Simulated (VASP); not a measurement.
# AlGa3P4 (I-42m) in VASP: a series of runs

The runs below take AlGa3P4 through single point, relaxation of cell and atoms, with PBE.

Everything below comes from runs of VASP 6.6.1. Logs are shortened: lines on timing, memory, paths and dates and some standing lists are left out, and cuts for length are marked.

## (1) The cell of the first run

It takes space group I-42m (No. 121, tetragonal). The conventional cell has a = 5.507 Å, b = 5.507 Å, c = 11.014 Å, α = 90.00°, β = 90.00°, γ = 90.00°. Al (site symmetry -42m) has 4 P at 2.38 Å within 3.1 Å. Within 3.1 Å of P (site symmetry m) lie 1 Al at 2.38 Å and 3 Ga at 2.39 Å. Ga (site symmetry -4) has 4 P at 2.39 Å within 3.2 Å. Within 3.2 Å of Ga (site symmetry -42m) lie 4 P at 2.39 Å.

## (2) Single point, PBE

The input, INCAR:

```
PREC = Accurate
ENCUT = 520
EDIFF = 1E-6
ISMEAR = -1
SIGMA = 0.02
LREAL = F
LASPH = T
NELM = 80
ALGO = Normal
ISIF = 2
LWAVE = F
LCHARG = F
GGA = PE
NBANDS = 41
```

The input, KPOINTS:

```
regular mesh
0
Gamma
  6 6 6
```

The input, POSCAR:

```
AlGa3P4
1.0
   -2.7535709762      2.7535709762      5.5071269406
    2.7535709762     -2.7535709762      5.5071269406
    2.7535709762      2.7535709762     -5.5071269406
Al P Ga
1 4 3
Direct
    0.0000000000      0.0000000000      0.0000000000
    0.3743426406      0.3743426406      0.4992036593
    0.1248610188      0.6256573594      0.0000000000
    0.8751389812      0.8751389812      0.5007963407
    0.6256573594      0.1248610188      0.0000000000
    0.7500000000      0.2500000000      0.5000000000
    0.5000000000      0.5000000000      0.0000000000
    0.2500000000      0.7500000000      0.5000000000
```

Potentials or basis: VASP PAW PBE potentials, release 64 (Al, P, Ga_d).

The run is started by

```
cat potpaw_PBE.64/Al/POTCAR potpaw_PBE.64/P/POTCAR potpaw_PBE.64/Ga_d/POTCAR > POTCAR
mpirun -np 1 vasp_std > vasp.out
```

OUTCAR:

```text
PREC = Accurate
   ENCUT = 520
   EDIFF = 1E-6
   ISMEAR = -1
   LREAL = F
   LASPH = T
   NELM = 80
   ISIF = 2
   GGA = PE

 ion  position               nearest neighbor table
   1  0.000  0.000  0.000-   4 2.38   2 2.38   3 2.38   5 2.38
   2  0.374  0.374  0.499-   1 2.38   7 2.39   6 2.39   8 2.39
   3  0.125  0.626  0.000-   1 2.38   7 2.39   8 2.39   6 2.39
   4  0.875  0.875  0.501-   1 2.38   7 2.39   8 2.39   6 2.39
   5  0.626  0.125  0.000-   1 2.38   7 2.39   6 2.39   8 2.39
   6  0.750  0.250  0.500-   2 2.39   3 2.39   5 2.39   4 2.39
   7  0.500  0.500  0.000-   3 2.39   5 2.39   4 2.39   2 2.39
   8  0.250  0.750  0.500-   2 2.39   5 2.39   3 2.39   4 2.39

  LATTYP: Found a body centered tetragonal cell.
 ALAT       =     5.5071419524
 C/A-ratio  =     1.9999945482

  Lattice vectors:

 A1 = (  -2.7535709762,   2.7535709762,   5.5071269406)
 A2 = (   2.7535709762,  -2.7535709762,   5.5071269406)
 A3 = (   2.7535709762,   2.7535709762,  -5.5071269406)

Analysis of symmetry for initial positions (statically):
=====================================================================
 Subroutine PRICEL returns:
 Original cell was already a primitive cell.

 Routine SETGRP: Setting up the symmetry group for a
 body centered tetragonal supercell.

 Subroutine GETGRP returns: Found  8 space group operations
 (whereof  8 operations were pure point group operations)
 out of a pool of 16 trial point group operations.

The static configuration has the point symmetry D_2d.

Analysis of symmetry for dynamics (positions and initial velocities):
=====================================================================
 Subroutine PRICEL returns:
 Original cell was already a primitive cell.

 Routine SETGRP: Setting up the symmetry group for a
 body centered tetragonal supercell.

 Subroutine GETGRP returns: Found  8 space group operations
 (whereof  8 operations were pure point group operations)
 out of a pool of 16 trial point group operations.

The dynamic configuration has the point symmetry D_2d.

 Subroutine INISYM returns: Found  8 space group operations
 (whereof  8 operations are pure point group operations),
 and found     1 'primitive' translations

----------------------------------------------------------------------------------------

                                     Primitive cell

  volume of cell :     167.0235

  direct lattice vectors                    reciprocal lattice vectors
    -2.753570976  2.753570976  5.507126941     0.000000000  0.181582390  0.090791443
     2.753570976 -2.753570976  5.507126941     0.181582390  0.000000000  0.090791443
     2.753570976  2.753570976 -5.507126941     0.181582390  0.181582390  0.000000000

  length of vectors
     6.744831605  6.744831605  6.744831605     0.203015395  0.203015395  0.256796279

  position of ions in fractional coordinates (direct lattice)
     0.000000000  0.000000000  0.000000000
     0.374342641  0.374342641  0.499203659
     0.124861019  0.625657359  0.000000000
     0.875138981  0.875138981  0.500796341
     0.625657359  0.124861019  0.000000000
     0.750000000  0.250000000  0.500000000
     0.500000000  0.500000000  0.000000000
     0.250000000  0.750000000  0.500000000

  ion indices of the primitive-cell ions
   primitive index   ion index
                 1           1
                 2           2
                 3           3
                 4           4
                 5           5
                 6           6
                 7           7
                 8           8

----------------------------------------------------------------------------------------

 KPOINTS: regular mesh

Automatic generation of k-mesh.
 Grid dimensions read from file:
 generate k-points for:    6    6    6

 Generating k-lattice:

  Cartesian coordinates                     Fractional coordinates (reciprocal lattice)
     0.000000000  0.030263732  0.015131907     0.166666667  0.000000000  0.000000000
     0.030263732  0.000000000  0.015131907     0.000000000  0.166666667  0.000000000
     0.030263732  0.030263732  0.000000000     0.000000000  0.000000000  0.166666667

  Length of vectors
     0.033835899  0.033835899  0.042799380

  Shift w.r.t. Gamma in fractional coordinates (k-lattice)
     0.000000000  0.000000000  0.000000000

 Subroutine IBZKPT returns following result:
 ===========================================

 Found     30 irreducible k-points:

 Following reciprocal coordinates:
            Coordinates               Weight
  0.000000  0.000000  0.000000      1.000000
  0.166667  0.000000  0.000000      8.000000
  0.333333  0.000000  0.000000      8.000000
  0.500000 -0.000000  0.000000      4.000000
  0.166667  0.166667  0.000000      8.000000
  0.333333  0.166667  0.000000     16.000000
[... 16 lines left out ...]
 -0.333333 -0.333333  0.166667      8.000000
 -0.166667 -0.333333  0.166667      8.000000
 [... further k-points ...]
   k-points           NKPTS =     30   k-points in BZ     NKDIM =     30   number of bands    NBANDS=     41
   number of dos      NEDOS =    301   number of ions     NIONS =      8
   total plane-waves  NPLWV = 125000
   dimension x,y,z NGX =    50 NGY =   50 NGZ =   50
   dimension x,y,z NGXF=   100 NGYF=  100 NGZF=  100
   ions per type =               1   4   3
   NGX,Y,Z   is equivalent  to a cutoff of  12.32, 12.32, 12.32 a.u.
   NGXF,Y,Z  is equivalent  to a cutoff of  24.65, 24.65, 24.65 a.u.
 SYSTEM =  unknown system
   PREC   = accura    normal or accurate (medium, high low for compatibility)
   ISTART =      0    job   : 0-new  1-cont  2-samecut
   ICHARG =      2    charge: 1-file 2-atom 10-const
   ISPIN  =      1    spin polarized calculation?
   LNONCOLLINEAR =      F non collinear calculations
   LSORBIT =      F    spin-orbit coupling
   LASPH  =      T    aspherical Exc in radial PAW
   ENCUT  =  520.0 eV  38.22 Ry    6.18 a.u.  12.54 12.54 12.54*2*pi/ulx,y,z
   NELM   =     80;   NELMIN=  2; NELMDL= -5     # of ELM steps
   EDIFF  = 0.1E-05   stopping-criterion for ELM
   LREAL  =      F    real-space projection
   EDIFFG = 0.1E-04   stopping-criterion for IOM
   NSW    =      0    number of steps for IOM
   IBRION =     -1    ionic relax: 0-MD 1-quasi-New 2-CG
   NFREE  =      0    steps in history (QN), initial steepest desc. (CG)
   ISIF   =      2    stress and relaxation
   ISYM   =      2    0-nonsym 1-usesym 2-fastsym
   POTIM  = 0.5000    time-step for ionic-motion
   TEBEG  =    0.0;   TEEND  =   0.0 temperature during run
   PSTRESS=    0.0 pullay stress
   NELECT =      62.0000    total number of electrons
   NUPDOWN=      -1.0000    fix difference up-down
   EMIN   =  10.00;   EMAX   =-10.00  energy-range for DOS
   EFERMI =   0.00;   METHOD = LEGACY
   ISMEAR =    -1;   SIGMA  =   0.02  broadening in eV -4-tet -1-fermi 0-gaus
   EFERMI_NEDOS =   21; number of points for ismear=-14 and -15
   IALGO  =     38    algorithm
   IMIX   =      4    mixing-type and parameters
     AMIX     =   0.40;   BMIX     =  1.00
     AMIX_MAG =   1.60;   BMIX_MAG =  1.00
  volume/ion in A,a.u.               =      20.88       140.89
  Fermi-wavevector in a.u.,A,eV,Ry     =   1.176557  2.223370 18.834349  1.384286
  Thomas-Fermi vector in A             =   2.312918
   LORBIT       =      0    0 simple, 1 ext, 2 COOP (PROOUT), +10 PAW based schemes
   GGA     = PE    functional components
   LHFCALC =     F    Hartree Fock is set to
   AEXX    =    0.0000 exact exchange contribution
   IVDW    =     0    specifies the selected vdW correction
   LEPSILON=     F    determine dielectric tensor
   LRPA    =     F    only Hartree local field effects (RPA)
 non-spin polarized calculation
  energy-cutoff  :      520.00
  volume of cell :      167.02
 maximum number of plane-waves:      4566
   NGX = 25   NGY = 25   NGZ = 25

 number of electron      61.9999984 magnetization

 Free energy of the ion-electron system (eV)
  ---------------------------------------------------
  ext. energy  EPLUGINS =         0.00000000
  ---------------------------------------------------
  free energy    TOTEN  =       -37.74264903 eV

  energy without entropy =      -37.74264903  energy(sigma->0) =      -37.74264903

 E-fermi :   4.7490     XC(G=0):  -9.5473

 val. band max:        4.3340277522   @ k =   0.0000   0.0000   0.0000
 cond. band min:       5.9623956396   @ k =   0.5000   0.5000   0.0000
 fundamental gap:      1.6283678874
 Fermi energy:         4.7490234286

 k-point     1 :       0.0000    0.0000    0.0000
  band No.  band energies     occupation
      1     -10.1331      2.00000
      2     -10.1208      2.00000
      3     -10.1208      2.00000
      4     -10.0468      2.00000
      5     -10.0468      2.00000
      6     -10.0401      2.00000
[... 33 lines left out ...]
     40       9.1844      0.00000
     41       9.5664      0.00000

 k-point     2 :       0.1667    0.0000    0.0000
  band No.  band energies     occupation
      1     -10.1296      2.00000
      2     -10.1212      2.00000
      3     -10.1183      2.00000
      4     -10.0521      2.00000
      5     -10.0445      2.00000
      6     -10.0402      2.00000
[... 33 lines left out ...]
     40       9.0416      0.00000
     41       9.7815      0.00000

 k-point     3 :       0.3333    0.0000    0.0000
  band No.  band energies     occupation
      1     -10.1253      2.00000
      2     -10.1175      2.00000
      3     -10.1115      2.00000
      4     -10.0656      2.00000
      5     -10.0393      2.00000
      6     -10.0387      2.00000
[... 875 lines left out ...]
      2     -10.1206      2.00000
      3     -10.1150      2.00000
      4     -10.0655      2.00000
      5     -10.0376      2.00000
      6     -10.0368      2.00000
[... 33 lines left out ...]
     40       9.6064      0.00000
     41      10.1565      0.00000

 k-point    24 :      -0.1667   -0.3333    0.1667
  band No.  band energies     occupation
      1     -10.1282      2.00000
      2     -10.1237      2.00000
      3     -10.1207      2.00000
      4     -10.0554      2.00000
      5     -10.0400      2.00000
      6     -10.0392      2.00000
[... 33 lines left out ...]
     40       9.0341      0.00000
     41       9.6776      0.00000

 [... further k-points ...]

------------------------ aborting loop because EDIFF is reached ----------------------------------------

  FORCE on cell =-STRESS in cart. coord.  units (eV):
  Direction    XX          YY          ZZ          XY          YZ          ZX
  --------------------------------------------------------------------------------------
  -------------------------------------------------------------------------------------
  Total       -0.0384619     -0.0384619     -0.0373071      0.0000000      0.0000000      0.0000000
  in kB       -0.3689471     -0.3689471     -0.3578690      0.0000000      0.0000000      0.0000000
  external PRESSURE =      -0.3652544 kB  Pullay stress =       0.0000000 kB

 VOLUME and BASIS-vectors are now :
 -----------------------------------------------------------------------------
  energy-cutoff  :      520.00
  volume of cell :      167.02
      direct lattice vectors                 reciprocal lattice vectors
    -2.753570976  2.753570976  5.507126941     0.000000000  0.181582390  0.090791443
     2.753570976 -2.753570976  5.507126941     0.181582390  0.000000000  0.090791443
     2.753570976  2.753570976 -5.507126941     0.181582390  0.181582390  0.000000000

 POSITION                                       TOTAL-FORCE (eV/Angst)
 -----------------------------------------------------------------------------------
      0.00000      0.00000      0.00000        -0.000000      0.000000      0.000000
      1.37459      1.37459      1.37393        -0.002544     -0.002544     -0.003035
      1.37898     -1.37898      4.13320         0.002544     -0.002544      0.003035
      1.37898      1.37898      6.88105         0.002544      0.002544     -0.003035
     -1.37898      1.37898      4.13320        -0.002544      0.002544      0.003035
     -0.00000      2.75357      2.75356         0.000000     -0.000000      0.000000
      0.00000      0.00000      5.50713         0.000000     -0.000000      0.000000
      2.75357     -0.00000      2.75356        -0.000000      0.000000      0.000000
 -----------------------------------------------------------------------------------
    total drift:                                0.000008      0.000008     -0.000000

  FREE ENERGIE OF THE ION-ELECTRON SYSTEM (eV)
  ---------------------------------------------------
  free  energy   TOTEN  =       -37.7426490347 eV

  energy  without entropy=      -37.7426490346  energy(sigma->0) =      -37.74264903
```

Run time: 2.4 min. Hardware: 1 thread of Intel Xeon 6975P-C (Granite Rapids), shared host; peak memory 0.44 GiB.

What came out:

* Free energy: -37.7426 eV
* Pressure: 0.0 GPa
* Largest force: 0.005 eV/Å
* Band gap on the k mesh: 1.63 eV (least direct gap 1.71 eV)

Forces on the atoms (eV/Å):
```
Al   0.000  0.000  0.000
P   -0.003 -0.003 -0.003
P    0.003 -0.003  0.003
P    0.003  0.003 -0.003
P   -0.003  0.003  0.003
Ga   0.000  0.000  0.000
Ga   0.000  0.000  0.000
Ga   0.000  0.000  0.000
```

## (3) Relaxation of cell and atoms, PBE

This run uses another cell than the first one, of 17.51 Å³/atom.

The input, INCAR:

```
SYSTEM = AlGa3P4
PREC     = Accurate       ! precision mode
ENCUT    = 600            ! plane-wave cutoff, eV
EDIFF    = 1E-6           ! SCF threshold, eV
ISMEAR   = -1             ! smearing method
SIGMA    = 0.02           ! smearing width, eV
LREAL    = .False.        ! projectors in reciprocal space
LASPH    = .True.         ! aspherical terms in the spheres
NELM     = 60             ! most SCF steps
ALGO     = Normal         ! electronic algorithm
ISIF     = 3              ! what is computed and relaxed
LWAVE    = .False.        ! write WAVECAR
LCHARG   = .False.        ! write CHGCAR
GGA      = PE             ! functional
IBRION   = 2              ! ionic algorithm
NSW      = 80             ! ionic steps
EDIFFG   = -0.005         ! ionic threshold
```

The input, KPOINTS:

```
regular mesh
0
Gamma
  6 6 6
  0 0 0
```

The input, POSCAR:

```
AlGa3P4
1.0
   -2.5966905707      2.5966905707      5.1933811414
    2.5966905707     -2.5966905707      5.1933811414
    2.5966905707      2.5966905707     -5.1933811414
Al P Ga
1 4 3
Direct
    0.0000000000      0.0000000000      0.0000000000
    0.3750000000      0.3750000000      0.5000000000
    0.1250000000      0.6250000000      0.0000000000
    0.8750000000      0.8750000000      0.5000000000
    0.6250000000      0.1250000000      0.0000000000
    0.7500000000      0.2500000000      0.5000000000
    0.5000000000      0.5000000000      0.0000000000
    0.2500000000      0.7500000000      0.5000000000
```

Potentials or basis: VASP PAW PBE potentials, release 64 (Al, P, Ga_d).

The run is started by

```
cat potpaw_PBE.64/Al/POTCAR potpaw_PBE.64/P/POTCAR potpaw_PBE.64/Ga_d/POTCAR > POTCAR
mpirun -np 1 vasp_std > vasp.out
```

It took 13 min on 1 thread of Intel Xeon 6975P-C (Granite Rapids), shared host; peak memory 0.53 GiB.

The run converged. Its results:

```yaml
Free_energy: -37.7390 eV
Relaxed_volume: 20.87 Å³/atom
Relaxed_cell: a = 6.744 Å, b = 6.744 Å, c = 6.744 Å, α = 131.81°, β = 131.81°, γ = 70.53°
Space_group_after_relaxing_to_0.1_Å: I-42m (No. 121)
Energy_gained_by_relaxing: 180.0 meV/atom
Ionic_steps: 8
Pressure_after_relaxing: 0.0 GPa
Band_gap_on_the_k_mesh: 1.63 eV (least direct gap 1.71 eV)
```

Forces on the atoms (eV/Å):
```
Al   0.000  0.000  0.000
P   -0.002 -0.002  0.001
P    0.002 -0.002 -0.001
P    0.002  0.002  0.001
P   -0.002  0.002 -0.001
Ga   0.000  0.000  0.000
Ga   0.000  0.000  0.000
Ga   0.000  0.000  0.000
```

The path:
```csv
step,energy change (eV),largest force (eV/Å),pressure (GPa),volume (Å³)
1,0.0000,0.0188,20.01,140.07
2,-0.8622,0.0908,-7.40,189.26
3,-1.4393,0.0533,-0.08,167.11
4,-1.4391,0.0525,0.20,166.54
5,-1.4395,0.0230,0.19,166.55
6,-1.4396,0.0049,0.18,166.56
7,-1.4398,0.0030,-0.04,167.06
8,-1.4398,0.0030,0.02,166.97
```

Final structure:
```cif
data_structure
_symmetry_space_group_name_H-M 'P 1'
_symmetry_Int_Tables_number 1
_cell_length_a 6.7441
_cell_length_b 6.7441
_cell_length_c 6.7441
_cell_angle_alpha 131.811
_cell_angle_beta 131.811
_cell_angle_gamma 70.528
_cell_volume 166.97
loop_
_atom_site_label
_atom_site_type_symbol
_atom_site_fract_x
_atom_site_fract_y
_atom_site_fract_z
_atom_site_occupancy
Al1 Al 0.00000 0.00000 0.00000 1
P1 P 0.37431 0.37431 0.49920 1
P2 P 0.12488 0.62569 0.00000 1
P3 P 0.87512 0.87512 0.50080 1
P4 P 0.62569 0.12488 0.00000 1
Ga1 Ga 0.75000 0.25000 0.50000 1
Ga2 Ga 0.50000 0.50000 0.00000 1
Ga3 Ga 0.25000 0.75000 0.50000 1
```

Levels at points of the mesh, in eV from the valence-band top:
```csv
k point,band 29,band 30,band 31,band 32,band 33,band 34
"(0.00, 0.00, 0.00)",-0.01,0.00,0.00,1.71,1.78,2.14
"(0.50, 0.00, 0.00)",-2.09,-1.17,-1.08,3.25,3.30,3.67
"(0.50, 0.50, 0.00)",-1.01,-0.95,-0.94,1.63,2.00,3.23
"(0.50, 0.50, 0.50)",-1.57,-1.46,-1.46,1.70,1.70,1.75
```

Caveat: the volume moved by over 15 % at a fixed basis, so the end points are rough.
